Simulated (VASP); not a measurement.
# In3GaP4 (Pm-3m) in VASP: relaxation of cell and atoms with PBE

Aim: the relaxation of cell and atoms of In3GaP4 with PBE.

All numbers are computed with VASP 6.6.1; they aren't measurements. Logs are shortened: lines on timing, memory, paths and dates and some standing lists are left out, and cuts for length are marked.

**1. The cell of the first run**

It takes space group Pm-3m (No. 221, cubic). Conventional cell: a = 5.464 Å, b = 5.464 Å, c = 5.464 Å, α = 90.00°, β = 90.00°, γ = 90.00°. In (site symmetry 4/mmm) has 6 P at 2.73 Å within 3.6 Å. Ga (site symmetry m-3m) has 6 P at 2.73 Å within 3.6 Å. P (site symmetry 4/mmm) has 4 In at 2.73 Å and 2 Ga at 2.73 Å within 3.6 Å. Within 3.6 Å of P (site symmetry m-3m) lie 6 In at 2.73 Å.

**2. Relaxation of cell and atoms, PBE**

INCAR

```
SYSTEM = In3GaP4
ALGO = Normal ; EDIFF = 1E-7
EDIFFG = -0.01 ; ENCUT = 600
GGA = PE ; IBRION = 2
ISIF = 3 ; ISMEAR = 0
LASPH = .True. ; LCHARG = .False.
LREAL = .False. ; LWAVE = .False.
NELM = 60 ; NSW = 100
PREC = Accurate ; SIGMA = 0.1
```

KPOINTS

```
k-points
0
Gamma
  8 8 8
  0 0 0
```

POSCAR

```
In3GaP4
1.0
    5.4639382800      0.0000000000      0.0000000000
    0.0000000000      5.4639382800      0.0000000000
    0.0000000000      0.0000000000      5.4639382800
In Ga P
3 1 4
Direct
    0.0000000000      0.0000000000      0.5000000000
    0.5000000000      0.0000000000      0.0000000000
    0.0000000000      0.5000000000      0.0000000000
    0.5000000000      0.5000000000      0.5000000000
    0.5000000000      0.5000000000      0.0000000000
    0.0000000000      0.5000000000      0.5000000000
    0.5000000000      0.0000000000      0.5000000000
    0.0000000000      0.0000000000      0.0000000000
```

Potentials or basis: VASP PAW PBE potentials, release 64 (In_d, Ga_d, P).

On the command line:

```console
cat potpaw_PBE.64/In_d/POTCAR potpaw_PBE.64/Ga_d/POTCAR potpaw_PBE.64/P/POTCAR > POTCAR
mpirun -np 1 vasp_std > vasp.out
```

OUTCAR:

```text
SYSTEM = In3GaP4
   EDIFF = 1E-7
   EDIFFG = -0.01
   ENCUT = 600
   GGA = PE
   IBRION = 2
   ISIF = 3
   ISMEAR = 0
   LASPH = .True.
   LREAL = .False.
   NELM = 60
   NSW = 100
   PREC = Accurate

 ion  position               nearest neighbor table
   1  0.000  0.000  0.500-   6 2.73   7 2.73   8 2.73   8 2.73   6 2.73   7 2.73   3 3.86   3 3.86
                             3 3.86   2 3.86   3 3.86   2 3.86   2 3.86   2 3.86
   2  0.500  0.000  0.000-   5 2.73   7 2.73   8 2.73   7 2.73   5 2.73   8 2.73   3 3.86   3 3.86
                             1 3.86   1 3.86   3 3.86   1 3.86   1 3.86   3 3.86
   3  0.000  0.500  0.000-   5 2.73   6 2.73   8 2.73   6 2.73   8 2.73   5 2.73   2 3.86   1 3.86
                             2 3.86   1 3.86   1 3.86   2 3.86   1 3.86   2 3.86
   4  0.500  0.500  0.500-   5 2.73   6 2.73   7 2.73   5 2.73   7 2.73   6 2.73
   5  0.500  0.500  0.000-   2 2.73   3 2.73   4 2.73   4 2.73   2 2.73   3 2.73
   6  0.000  0.500  0.500-   1 2.73   3 2.73   4 2.73   3 2.73   1 2.73   4 2.73
   7  0.500  0.000  0.500-   1 2.73   2 2.73   4 2.73   2 2.73   4 2.73   1 2.73
   8  0.000  0.000  0.000-   1 2.73   2 2.73   3 2.73   1 2.73   3 2.73   2 2.73

  LATTYP: Found a simple cubic cell.
 ALAT       =     5.4639382800

  Lattice vectors:

 A1 = (   5.4639382800,   0.0000000000,   0.0000000000)
 A2 = (   0.0000000000,   5.4639382800,   0.0000000000)
 A3 = (   0.0000000000,   0.0000000000,   5.4639382800)

Analysis of symmetry for initial positions (statically):
=====================================================================
 Subroutine PRICEL returns:
 Original cell was already a primitive cell.

 Routine SETGRP: Setting up the symmetry group for a
 simple cubic supercell.

 Subroutine GETGRP returns: Found 48 space group operations
 (whereof 48 operations were pure point group operations)
 out of a pool of 48 trial point group operations.

The static configuration has the point symmetry O_h .

Analysis of symmetry for dynamics (positions and initial velocities):
=====================================================================
 Subroutine PRICEL returns:
 Original cell was already a primitive cell.

 Routine SETGRP: Setting up the symmetry group for a
 simple cubic supercell.

 Subroutine GETGRP returns: Found 48 space group operations
 (whereof 48 operations were pure point group operations)
 out of a pool of 48 trial point group operations.

The dynamic configuration has the point symmetry O_h .

 Subroutine INISYM returns: Found 48 space group operations
 (whereof 48 operations are pure point group operations),
 and found     1 'primitive' translations

----------------------------------------------------------------------------------------

                                     Primitive cell

  volume of cell :     163.1238

  direct lattice vectors                    reciprocal lattice vectors
     5.463938280  0.000000000  0.000000000     0.183018173  0.000000000  0.000000000
     0.000000000  5.463938280  0.000000000     0.000000000  0.183018173  0.000000000
     0.000000000  0.000000000  5.463938280     0.000000000  0.000000000  0.183018173

  length of vectors
     5.463938280  5.463938280  5.463938280     0.183018173  0.183018173  0.183018173

  position of ions in fractional coordinates (direct lattice)
     0.000000000  0.000000000  0.500000000
     0.500000000  0.000000000  0.000000000
     0.000000000  0.500000000  0.000000000
     0.500000000  0.500000000  0.500000000
     0.500000000  0.500000000  0.000000000
     0.000000000  0.500000000  0.500000000
     0.500000000  0.000000000  0.500000000
     0.000000000  0.000000000  0.000000000

  ion indices of the primitive-cell ions
   primitive index   ion index
                 1           1
                 2           2
                 3           3
                 4           4
                 5           5
                 6           6
                 7           7
                 8           8

----------------------------------------------------------------------------------------

 KPOINTS: k-points

Automatic generation of k-mesh.
 Grid dimensions read from file:
 generate k-points for:    8    8    8

 Generating k-lattice:

  Cartesian coordinates                     Fractional coordinates (reciprocal lattice)
     0.022877272  0.000000000  0.000000000     0.125000000  0.000000000  0.000000000
     0.000000000  0.022877272  0.000000000     0.000000000  0.125000000  0.000000000
[... 52 lines left out ...]
   ISPIN  =      1    spin polarized calculation?
   LNONCOLLINEAR =      F non collinear calculations
   LSORBIT =      F    spin-orbit coupling
   LASPH  =      T    aspherical Exc in radial PAW
   ENCUT  =  600.0 eV  44.10 Ry    6.64 a.u.  10.91 10.91 10.91*2*pi/ulx,y,z
   NELM   =     60;   NELMIN=  2; NELMDL= -5     # of ELM steps
   EDIFF  = 0.1E-06   stopping-criterion for ELM
   LREAL  =      F    real-space projection
   EDIFFG = -.1E-01   stopping-criterion for IOM
   NSW    =    100    number of steps for IOM
   IBRION =      2    ionic relax: 0-MD 1-quasi-New 2-CG
   NFREE  =      1    steps in history (QN), initial steepest desc. (CG)
   ISIF   =      3    stress and relaxation
   ISYM   =      2    0-nonsym 1-usesym 2-fastsym
   POTIM  = 0.5000    time-step for ionic-motion
   TEBEG  =    0.0;   TEEND  =   0.0 temperature during run
   PSTRESS=    0.0 pullay stress
   NELECT =      72.0000    total number of electrons
   NUPDOWN=      -1.0000    fix difference up-down
   EMIN   =  10.00;   EMAX   =-10.00  energy-range for DOS
   EFERMI =   0.00;   METHOD = LEGACY
   ISMEAR =     0;   SIGMA  =   0.10  broadening in eV -4-tet -1-fermi 0-gaus
   EFERMI_NEDOS =   21; number of points for ismear=-14 and -15
   IALGO  =     38    algorithm
   IMIX   =      4    mixing-type and parameters
     AMIX     =   0.40;   BMIX     =  1.00
     AMIX_MAG =   1.60;   BMIX_MAG =  1.00
  volume/ion in A,a.u.               =      20.39       137.60
  Fermi-wavevector in a.u.,A,eV,Ry     =   1.246464  2.355476 21.139011  1.553673
  Thomas-Fermi vector in A             =   2.380641
   LORBIT       =      0    0 simple, 1 ext, 2 COOP (PROOUT), +10 PAW based schemes
   GGA     = PE    functional components
   LHFCALC =     F    Hartree Fock is set to
   AEXX    =    0.0000 exact exchange contribution
   IVDW    =     0    specifies the selected vdW correction
   LEPSILON=     F    determine dielectric tensor
   LRPA    =     F    only Hartree local field effects (RPA)
 conjugate gradient relaxation of ions
 non-spin polarized calculation
 Gauss-broadening in eV      SIGMA  =   0.10
  energy-cutoff  :      600.00
  volume of cell :      163.12
 maximum number of plane-waves:      5520
 NGX is ok and might be reduce to    48

--------------------------------------- Ionic step        1  -------------------------------------------

 number of electron      71.9999994 magnetization

 Free energy of the ion-electron system (eV)
  ---------------------------------------------------
  ext. energy  EPLUGINS =         0.00000000
  ---------------------------------------------------
  free energy    TOTEN  =       -31.77800553 eV

  energy without entropy =      -31.74430771  energy(sigma->0) =      -31.76115662

------------------------ aborting loop because EDIFF is reached ----------------------------------------

  FORCE on cell =-STRESS in cart. coord.  units (eV):
  Direction    XX          YY          ZZ          XY          YZ          ZX
  --------------------------------------------------------------------------------------
  -------------------------------------------------------------------------------------
  Total       -0.0934082     -0.0934082     -0.0934082      0.0000000     -0.0000000      0.0000000
  in kB       -0.9174411     -0.9174411     -0.9174411      0.0000000     -0.0000000      0.0000000
  external PRESSURE =      -0.9174411 kB  Pullay stress =       0.0000000 kB

 VOLUME and BASIS-vectors are now :
 -----------------------------------------------------------------------------
  energy-cutoff  :      600.00
  volume of cell :      163.12
      direct lattice vectors                 reciprocal lattice vectors
     5.463938280  0.000000000  0.000000000     0.183018173  0.000000000  0.000000000
     0.000000000  5.463938280  0.000000000     0.000000000  0.183018173  0.000000000
     0.000000000  0.000000000  5.463938280     0.000000000  0.000000000  0.183018173

 POSITION                                       TOTAL-FORCE (eV/Angst)
 -----------------------------------------------------------------------------------
      0.00000      0.00000      2.73197         0.000000      0.000000      0.000000
      2.73197      0.00000      0.00000         0.000000      0.000000      0.000000
      0.00000      2.73197      0.00000         0.000000      0.000000      0.000000
      2.73197      2.73197      2.73197         0.000000      0.000000      0.000000
      2.73197      2.73197      0.00000         0.000000      0.000000      0.000000
      0.00000      2.73197      2.73197         0.000000      0.000000      0.000000
      2.73197      0.00000      2.73197         0.000000      0.000000      0.000000
      0.00000      0.00000      0.00000         0.000000      0.000000      0.000000
 -----------------------------------------------------------------------------------
    total drift:                                0.000000      0.000000      0.000000

  FREE ENERGIE OF THE ION-ELECTRON SYSTEM (eV)
  ---------------------------------------------------
  free  energy   TOTEN  =       -31.7780055293 eV

  energy  without entropy=      -31.7443077145  energy(sigma->0) =      -31.76115662

--------------------------------------- Ionic step        2  -------------------------------------------

 number of electron      71.9999995 magnetization

 Free energy of the ion-electron system (eV)
  ---------------------------------------------------
  ext. energy  EPLUGINS =         0.00000000
  ---------------------------------------------------
  free energy    TOTEN  =       -31.77806141 eV

  energy without entropy =      -31.74441876  energy(sigma->0) =      -31.76124008

 E-fermi :   6.8113     XC(G=0): -10.4890

 val. band max:        6.7826079272   @ k =   0.2500   0.1250   0.1250
 cond. band min:       6.8380886182   @ k =   0.5000   0.5000   0.3750
 fundamental gap:      0.0554806910
 Fermi energy:         6.8113213534

 k-point     1 :       0.0000    0.0000    0.0000
  band No.  band energies     occupation
      1      -7.8108      2.00000
      2      -7.8090      2.00000
      3      -7.8090      2.00000
      4      -7.6797      2.00000
      5      -7.6797      2.00000
      6      -7.6797      2.00000
[... 1093 lines left out ...]
     42      10.6733      0.00000
     43      10.7585      0.00000

 [... further k-points ...]

------------------------ aborting loop because EDIFF is reached ----------------------------------------

  FORCE on cell =-STRESS in cart. coord.  units (eV):
  Direction    XX          YY          ZZ          XY          YZ          ZX
  --------------------------------------------------------------------------------------
  -------------------------------------------------------------------------------------
  Total        0.0325031      0.0325031      0.0325031     -0.0000000      0.0000000     -0.0000000
  in kB        0.3197808      0.3197808      0.3197808     -0.0000000      0.0000000     -0.0000000
  external PRESSURE =       0.3197808 kB  Pullay stress =       0.0000000 kB

 VOLUME and BASIS-vectors are now :
 -----------------------------------------------------------------------------
  energy-cutoff  :      600.00
  volume of cell :      162.85
      direct lattice vectors                 reciprocal lattice vectors
     5.460860540  0.000000000  0.000000000     0.183121322 -0.000000000 -0.000000000
     0.000000000  5.460860540  0.000000000    -0.000000000  0.183121322  0.000000000
     0.000000000 -0.000000000  5.460860540    -0.000000000 -0.000000000  0.183121322

 POSITION                                       TOTAL-FORCE (eV/Angst)
 -----------------------------------------------------------------------------------
      0.00000     -0.00000      2.73043         0.000000     -0.000000      0.000000
      2.73043      0.00000      0.00000        -0.000000      0.000000      0.000000
      0.00000      2.73043      0.00000        -0.000000      0.000000      0.000000
      2.73043      2.73043      2.73043         0.000000     -0.000000      0.000000
      2.73043      2.73043      0.00000         0.000000     -0.000000      0.000000
      0.00000      2.73043      2.73043         0.000000      0.000000      0.000000
      2.73043     -0.00000      2.73043        -0.000000      0.000000      0.000000
      0.00000      0.00000      0.00000        -0.000000      0.000000      0.000000
 -----------------------------------------------------------------------------------
    total drift:                                0.000000      0.000000      0.000000

  FREE ENERGIE OF THE ION-ELECTRON SYSTEM (eV)
  ---------------------------------------------------
  free  energy   TOTEN  =       -31.7780614053 eV

  energy  without entropy=      -31.7444187642  energy(sigma->0) =      -31.76124008

 reached required accuracy - stopping structural energy minimisation
```

Wall time 17 min (1 thread of Intel Xeon 8259CL, shared host); peak memory 0.52 GiB.

What came out:

- Free energy: -31.7781 eV
- Relaxed volume: 20.36 Å³/atom
- Relaxed cell: a = 5.461 Å, b = 5.461 Å, c = 5.461 Å, α = 90.00°, β = 90.00°, γ = 90.00°
- Space group after relaxing (to 0.1 Å): Pm-3m (No. 221)
- Energy gained by relaxing: 0.0 meV/atom
- Ionic steps: 2
- Pressure after relaxing: 0.0 GPa
- Band gap on the k mesh: zero (bands 36 and 37 overlap by 1.34 eV)

Final structure:
```
In Ga P
1.0
     5.46086    0.00000    0.00000
     0.00000    5.46086    0.00000
     0.00000    0.00000    5.46086
In Ga P
3 1 4
Direct
  0.00000 0.00000 0.50000
  0.50000 0.00000 0.00000
  0.00000 0.50000 0.00000
  0.50000 0.50000 0.50000
  0.50000 0.50000 0.00000
  0.00000 0.50000 0.50000
  0.50000 0.00000 0.50000
  0.00000 0.00000 0.00000
```

Caveat: spin-orbit coupling is left out, which moves the levels of the heavy elements.

The gap in the log of VASP goes by the Fermi energy; the results here count the filled bands.